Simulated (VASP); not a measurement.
# AlAs (Imm2) in VASP: notebook

Aim: see how the results for AlAs move with the level of theory and the settings. Levels: PBE, r2SCAN. Tasks: single point.

Everything below comes from runs of VASP 6.6.1. Logs are shortened: lines on timing, memory, paths and dates and some standing lists are left out, and cuts for length are marked.

### Step 1. The cell of the first run

It takes space group Imm2 (No. 44, orthorhombic). Conventional cell: a = 3.976 Å, b = 4.054 Å, c = 5.678 Å, α = 90.00°, β = 90.00°, γ = 90.00°. Al (site symmetry mm2) has 4 As at 2.45 to 2.47 Å within 3.2 Å. As (site symmetry mm2) has 4 Al at 2.45 to 2.47 Å within 3.2 Å.

### Step 2. Single point, PBE (shear xy strain -1.9%)

INCAR

```
  PREC = Accurate
  ENCUT = 500
  EDIFF = 1E-6
  ISMEAR = -1
  SIGMA = 0.02
  LREAL = F
  LASPH = T
  NELM = 120
  ALGO = Normal
  ISIF = 2
  LWAVE = F
  LCHARG = T
  GGA = PE
  LELF = T
  LVHAR = T
  NBANDS = 11
  GGA_COMPAT = F
```

KPOINTS

```
Automatic mesh
0
Gamma
  8 8 8
```

POSCAR

```
AlAs
1.0
   -0.0276795152      2.8389246378      2.8389246378
    2.8389246378     -0.0276795152      2.8389246378
    2.8112451226      2.8112451226      0.0000000000
Al As
1 1
Direct
   -0.0013825299     -0.0013825299      0.0013825299
    0.2513825299      0.2513825299      0.2486174701
```

Potentials or basis: VASP PAW PBE potentials, release 64 (Al, As).

The run is started by

```bash
> cat potpaw_PBE.64/Al/POTCAR potpaw_PBE.64/As/POTCAR > POTCAR
> mpirun -np 1 vasp_std > vasp.out
```

OUTCAR:

```text
PREC = Accurate
   ENCUT = 500
   EDIFF = 1E-6
   ISMEAR = -1
   LREAL = F
   LASPH = T
   NELM = 120
   ISIF = 2
   GGA = PE

 ion  position               nearest neighbor table
   1  0.999  0.999  0.001-   2 2.45   2 2.45   2 2.47   2 2.47
   2  0.251  0.251  0.249-   1 2.45   1 2.45   1 2.47   1 2.47

  LATTYP: Found a body centered orthorhombic cell.
 ALAT       =     3.9757009795
 B/A-ratio  =     1.0196919970
 C/A-ratio  =     1.4281379070

  Lattice vectors:

 A1 = (   0.0276795152,  -2.8389246378,  -2.8389246378)
 A2 = (  -0.0276795152,   2.8389246378,  -2.8389246378)
 A3 = (   2.8389246378,  -0.0276795152,   2.8389246378)

Analysis of symmetry for initial positions (statically):
=====================================================================
 Subroutine PRICEL returns:
 Original cell was already a primitive cell.

 Routine SETGRP: Setting up the symmetry group for a
 body centered orthorhombic supercell.

 Subroutine GETGRP returns: Found  4 space group operations
 (whereof  4 operations were pure point group operations)
 out of a pool of  8 trial point group operations.

The static configuration has the point symmetry C_2v.

Analysis of symmetry for dynamics (positions and initial velocities):
=====================================================================
 Subroutine PRICEL returns:
 Original cell was already a primitive cell.

 Routine SETGRP: Setting up the symmetry group for a
 body centered orthorhombic supercell.

 Subroutine GETGRP returns: Found  4 space group operations
 (whereof  4 operations were pure point group operations)
 out of a pool of  8 trial point group operations.

The dynamic configuration has the point symmetry C_2v.

 Subroutine INISYM returns: Found  4 space group operations
 (whereof  4 operations are pure point group operations),
 and found     1 'primitive' translations

----------------------------------------------------------------------------------------

                                     Primitive cell

  volume of cell :      45.7562

  direct lattice vectors                    reciprocal lattice vectors
    -0.027679515  2.838924638  2.838924638    -0.174422408  0.174422408  0.176123027
     2.838924638 -0.027679515  2.838924638     0.174422408 -0.174422408  0.176123027
     2.811245123  2.811245123  0.000000000     0.177857134  0.177857134 -0.176123027

  length of vectors
     4.014941140  4.014941140  3.975700980     0.303093506  0.303093506  0.307059670
[... 88 lines left out ...]
   ISYM   =      2    0-nonsym 1-usesym 2-fastsym
   POTIM  = 0.5000    time-step for ionic-motion
   TEBEG  =    0.0;   TEEND  =   0.0 temperature during run
   PSTRESS=    0.0 pullay stress
   NELECT =       8.0000    total number of electrons
   NUPDOWN=      -1.0000    fix difference up-down
   EMIN   =  10.00;   EMAX   =-10.00  energy-range for DOS
   EFERMI =   0.00;   METHOD = LEGACY
   ISMEAR =    -1;   SIGMA  =   0.02  broadening in eV -4-tet -1-fermi 0-gaus
   EFERMI_NEDOS =   21; number of points for ismear=-14 and -15
   IALGO  =     38    algorithm
   IMIX   =      4    mixing-type and parameters
     AMIX     =   0.40;   BMIX     =  1.00
     AMIX_MAG =   1.60;   BMIX_MAG =  1.00
  volume/ion in A,a.u.               =      22.88       154.39
  Fermi-wavevector in a.u.,A,eV,Ry     =   0.915422  1.729897 11.401650  0.837998
  Thomas-Fermi vector in A             =   2.040162
   LORBIT       =      0    0 simple, 1 ext, 2 COOP (PROOUT), +10 PAW based schemes
   GGA     = PE    functional components
   LHFCALC =     F    Hartree Fock is set to
   AEXX    =    0.0000 exact exchange contribution
   IVDW    =     0    specifies the selected vdW correction
   LEPSILON=     F    determine dielectric tensor
   LRPA    =     F    only Hartree local field effects (RPA)
 non-spin polarized calculation
  energy-cutoff  :      500.00
  volume of cell :       45.76
 maximum number of plane-waves:      1188
 NGX is ok and might be reduce to    30
   NGX = 15   NGY = 15   NGZ = 15

 number of electron       8.0000000 magnetization

 Free energy of the ion-electron system (eV)
  ---------------------------------------------------
  ext. energy  EPLUGINS =         0.00000000
  ---------------------------------------------------
  free energy    TOTEN  =        -9.37666700 eV

  energy without entropy =       -9.37666700  energy(sigma->0) =       -9.37666700

 E-fermi :   4.3137     XC(G=0):  -9.0071

 val. band max:        3.8951395083   @ k =   0.0000   0.0000   0.0000
 cond. band min:       5.2423231418   @ k =   0.5000   0.5000   0.0000
 fundamental gap:      1.3471836334
 Fermi energy:         4.3136888267

 k-point     1 :       0.0000    0.0000    0.0000
  band No.  band energies     occupation
      1      -8.0007      2.00000
      2       3.7372      2.00000
      3       3.8116      2.00000
      4       3.8951      2.00000
      5       5.7916      0.00000
      6       7.9778      0.00000
      7       8.1001      0.00000
      8       8.1974      0.00000
      9      12.6398      0.00000
     10      12.8071      0.00000
     11      12.8124      0.00000
[... 309 lines left out ...]
 k-point    24 :       0.2500   -0.0000    0.1250
  band No.  band energies     occupation
      1      -7.4737      2.00000
      2       0.9147      2.00000
      3       2.9347      2.00000
      4       3.0099      2.00000
      5       7.1721      0.00000
      6       8.0144      0.00000
      7       9.4406      0.00000
      8       9.5188      0.00000
      9      11.2852      0.00000
     10      13.1318      0.00000
     11      14.4899      0.00000

 [... further k-points ...]

------------------------ aborting loop because EDIFF is reached ----------------------------------------

  FORCE on cell =-STRESS in cart. coord.  units (eV):
  Direction    XX          YY          ZZ          XY          YZ          ZX
  --------------------------------------------------------------------------------------
  -------------------------------------------------------------------------------------
  Total        0.5951767      0.5951767      0.5901868      0.3028920      0.0000000      0.0000000
  in kB       20.8404071     20.8404071     20.6656837     10.6059148      0.0000000      0.0000000
  external PRESSURE =      20.7821660 kB  Pullay stress =       0.0000000 kB

 VOLUME and BASIS-vectors are now :
 -----------------------------------------------------------------------------
  energy-cutoff  :      500.00
  volume of cell :       45.76
      direct lattice vectors                 reciprocal lattice vectors
    -0.027679515  2.838924638  2.838924638    -0.174422408  0.174422408  0.176123027
     2.838924638 -0.027679515  2.838924638     0.174422408 -0.174422408  0.176123027
     2.811245123  2.811245123  0.000000000     0.177857134  0.177857134 -0.176123027

 POSITION                                       TOTAL-FORCE (eV/Angst)
 -----------------------------------------------------------------------------------
      2.81125      2.81125      5.67000         0.000000      0.000000     -0.011943
      1.40562      1.40562      1.42731         0.000000      0.000000      0.011943
 -----------------------------------------------------------------------------------
    total drift:                               -0.000000     -0.000000      0.000078

  FREE ENERGIE OF THE ION-ELECTRON SYSTEM (eV)
  ---------------------------------------------------
  free  energy   TOTEN  =        -9.3766669995 eV

  energy  without entropy=       -9.3766669995  energy(sigma->0) =       -9.37666700
```

stdout:

```text
POSCAR found type information on POSCAR AlAs
 POSCAR found :  2 types and       2 ions
 scaLAPACK will be used
 LDA part: xc-table for (Slater+PW92), standard interpolation
 POSCAR, INCAR and KPOINTS ok, starting setup
 FFT: planning ... GRIDC
 FFT: planning ... GRID_SOFT
 FFT: planning ... GRID
 WAVECAR not read
 entering main loop
```

It took 28 s on 1 thread of Intel Xeon Platinum 8488C (Sapphire Rapids), shared host; peak memory 0.19 GiB.

Results:

```
Free energy            : -9.3767 eV
Pressure               : 2.1 GPa
Largest force          : 0.012 eV/Å
Band gap on the k mesh : 1.35 eV (least direct gap 1.90 eV)
```

Forces in eV/Å, atoms in the order of the input:
```
Al   0.000  0.000 -0.012
As   0.000  0.000  0.012
```

Levels at points of the mesh, in eV from the valence-band top:
```csv
k point,band 2,band 3,band 4,band 5,band 6,band 7
"(0.00, 0.00, 0.00)",-0.16,-0.08,0.00,1.90,4.08,4.21
"(0.50, 0.00, 0.00)",-5.64,-0.88,-0.82,2.11,4.60,4.68
"(0.50, 0.50, 0.00)",-5.48,-2.35,-2.12,1.35,2.23,10.15
"(0.00, 0.00, 0.50)",-5.59,-0.97,-0.92,1.94,4.51,4.58
"(0.50, 0.00, 0.50)",-5.48,-2.23,-2.23,1.37,2.21,10.15
```

Caveat: the cell differs from its parent crystal (shear xy strain -1.9%).

### Step 3. Single point, r2SCAN (shear xy strain -1.9%)

POSCAR is that of step 2.

INCAR.step1

```
PREC     = Accurate       # precision mode
ENCUT    = 550            # plane-wave cutoff, eV
ISMEAR   = 0              # smearing method
SIGMA    = 0.01           # smearing width, eV
LREAL    = F              # projectors in reciprocal space
LASPH    = T              # aspherical terms in the spheres
NELM     = 120            # most SCF steps
NBANDS   = 11             # bands
GGA      = PE             # functional
ALGO     = Normal         # electronic algorithm
EDIFF    = 1E-5           # SCF threshold, eV
LWAVE    = T              # write WAVECAR
LCHARG   = F              # write CHGCAR
GGA_COMPAT= F
```

INCAR.step2

```
PREC     = Accurate       # precision mode
ENCUT    = 550            # plane-wave cutoff, eV
EDIFF    = 1E-6           # SCF threshold, eV
ISMEAR   = 0              # smearing method
SIGMA    = 0.01           # smearing width, eV
LREAL    = F              # projectors in reciprocal space
LASPH    = T              # aspherical terms in the spheres
NELM     = 120            # most SCF steps
ALGO     = Normal         # electronic algorithm
ISIF     = 2              # what is computed and relaxed
LWAVE    = F              # write WAVECAR
LCHARG   = F              # write CHGCAR
METAGGA  = R2SCAN         # meta-GGA
LMIXTAU  = T            
NBANDS   = 11             # bands
ISTART   = 1            
GGA_COMPAT= F
```

KPOINTS is that of step 2.

Potentials or basis: VASP PAW PBE potentials, release 64 (Al, As).

The run is started by

```bash
> cat potpaw_PBE.64/Al/POTCAR potpaw_PBE.64/As/POTCAR > POTCAR
> cp INCAR.step1 INCAR
> mpirun -np 1 vasp_std > vasp.out
> cp INCAR.step2 INCAR
> mpirun -np 1 vasp_std > vasp.out
```

It took 96 s on 1 thread of Intel Xeon Platinum 8488C (Sapphire Rapids), shared host; peak memory 0.21 GiB.

Results (log left out):

* Free energy: -22.6922 eV
* Pressure: 0.0 GPa
* Band gap on the k mesh: 1.70 eV (least direct gap 2.53 eV)

Stress tensor (GPa, compression positive):
```
-0.03  1.14  0.00
 1.14 -0.03  0.00
 0.00  0.00 -0.05
```

Levels at points of the mesh, in eV from the valence-band top:
| k point | band 1 | band 2 | band 3 | band 4 | band 5 | band 6 | band 7 | band 8 | band 9 |
| --- | --- | --- | --- | --- | --- | --- | --- | --- | --- |
| (0.00, 0.00, 0.00) | -12.35 | -0.17 | -0.09 | 0.00 | 2.53 | 4.50 | 4.63 | 4.72 | 9.42 |
| (0.50, 0.00, 0.00) | -10.92 | -5.76 | -0.91 | -0.85 | 2.62 | 5.03 | 5.10 | 8.35 | 11.78 |
| (0.50, 0.50, 0.00) | -10.32 | -5.59 | -2.42 | -2.19 | 1.70 | 2.62 | 10.99 | 11.07 | 12.52 |
| (0.00, 0.00, 0.50) | -10.86 | -5.72 | -1.01 | -0.95 | 2.44 | 4.93 | 5.00 | 8.24 | 11.90 |
| (0.50, 0.00, 0.50) | -10.32 | -5.59 | -2.31 | -2.31 | 1.72 | 2.60 | 10.98 | 11.02 | 12.55 |

Caveat: the cell differs from its parent crystal (shear xy strain -1.9%); the PAW data sets were made with another functional, which shifts forces and pressure a little. A k mesh can miss the band edges.
